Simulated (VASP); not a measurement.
Here is a VASP 6.6.1 calculation.

Contents of POSCAR:

```
SiC
1.0
    0.0000000000      2.0872964804      2.0872964804
    2.0872964804      0.0000000000      2.0872964804
    2.0872964804      2.0872964804      0.0000000000
Si C
1 1
Direct
    0.0000000000      0.0000000000      0.0000000000
    0.2500000000      0.2500000000      0.2500000000
```

INCAR.step1

```
SYSTEM = SiC
ALGO     = Normal         ! electronic algorithm
EDIFF    = 1E-5           ! SCF threshold, eV
ENCUT    = 660            ! plane-wave cutoff, eV
GGA      = PE             ! functional
GGA_COMPAT= .FALSE.      
ISMEAR   = -1             ! smearing method
LASPH    = .TRUE.         ! aspherical terms in the spheres
LCHARG   = .FALSE.        ! write CHGCAR
LREAL    = .FALSE.        ! projectors in reciprocal space
LWAVE    = .TRUE.         ! write WAVECAR
NBANDS   = 11             ! bands
NELM     = 120            ! most SCF steps
PREC     = Accurate       ! precision mode
SIGMA    = 0.1            ! smearing width, eV
```

INCAR.step2

```
SYSTEM = SiC
ALGO     = Normal         ! electronic algorithm
EDIFF    = 1E-6           ! SCF threshold, eV
ENCUT    = 660            ! plane-wave cutoff, eV
GGA_COMPAT= .FALSE.      
ISIF     = 2              ! what is computed and relaxed
ISMEAR   = -1             ! smearing method
ISTART   = 1            
LASPH    = .TRUE.         ! aspherical terms in the spheres
LCHARG   = .FALSE.        ! write CHGCAR
LMIXTAU  = .TRUE.       
LREAL    = .FALSE.        ! projectors in reciprocal space
LWAVE    = .FALSE.        ! write WAVECAR
METAGGA  = R2SCAN         ! meta-GGA
NBANDS   = 11             ! bands
NELM     = 120            ! most SCF steps
PREC     = Accurate       ! precision mode
SIGMA    = 0.1            ! smearing width, eV
```

File KPOINTS:

```
k-points
0
G
  15 15 15
  0 0 0
```

Potentials or basis: VASP PAW PBE potentials, release 64 (Si, C).

Command:

```console
$ cat potpaw_PBE.64/Si/POTCAR potpaw_PBE.64/C/POTCAR > POTCAR
$ cp INCAR.step1 INCAR
$ mpirun -np 1 vasp_std > vasp.out
$ cp INCAR.step2 INCAR
$ mpirun -np 1 vasp_std > vasp.out
```

Task: Predict the pressure.

Result: 36.5 GPa.

Task: Predict the band gap on the k mesh.

Result: 1.70 eV (least direct gap 5.25 eV).

Caveat: the cell stands under pressure; the PAW data sets were made with another functional, which shifts forces and pressure a little; an odd mesh through Γ misses points on the zone boundary, where band edges can lie.

Cost: the r2SCAN single point behind this (2 atoms in its input) took 91 s of wall time on one MPI rank of Intel Xeon 8481C. The host was shared with other jobs, which can slow a run.
